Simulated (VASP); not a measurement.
Set up this calculation in VASP 6.6.1, as the native input.

```yaml
Task: single point
Functional: PBEsol
Potentials_or_basis: VASP PAW PBE potentials, release 64 (P, Al)
Cutoff: 500 eV
k_mesh: 8 × 8 × 8
Occupations: fermi-dirac, width 0.05 eV
Spin: no spin polarisation
Dipole_correction: no
Further_INCAR_settings: ALGO = Normal; EDIFF = 1e-06; NBANDS = 11
```

The structure of AlP lies in POSCAR:

```
AlP
1.0
    0.0000000000      2.7789547475      2.7789547475
    2.7789547475      0.0000000000      2.7789547475
    2.7789547475      2.7789547475      0.0000000000
P Al
1 1
Direct
    0.7500000000      0.7500000000      0.7500000000
    0.0000000000      0.0000000000      0.0000000000
```

This cell differs from its parent crystal: volume scaled by 1.06.

These files were run (other wordings do the same):

INCAR

```
  ALGO = Normal
  EDIFF = 1E-6
  ENCUT = 500
  GGA = PS
  GGA_COMPAT = False
  ISIF = 2
  ISMEAR = -1
  LASPH = True
  LCHARG = True
  LELF = True
  LREAL = False
  LVHAR = True
  LWAVE = False
  NBANDS = 11
  NELM = 120
  PREC = Accurate
  SIGMA = 0.05
```

KPOINTS

```
k-points
0
Gamma
  8 8 8
```

Potentials or basis: VASP PAW PBE potentials, release 64 (P, Al).

Run with:

```sh
$ cat potpaw_PBE.64/P/POTCAR potpaw_PBE.64/Al/POTCAR > POTCAR
$ mpirun -np 1 vasp_std > vasp.out
```

It gave:

```
Pressure               : -3.7 GPa
Band gap on the k mesh : 1.54 eV, indirect (least direct gap 2.76 eV)
```

Caveat: the PAW data sets were made with another functional, which shifts forces and pressure a little.

Wall time 24 s on 1 thread of Intel Xeon 8259CL, on a shared host, peak memory 0.16 GiB.
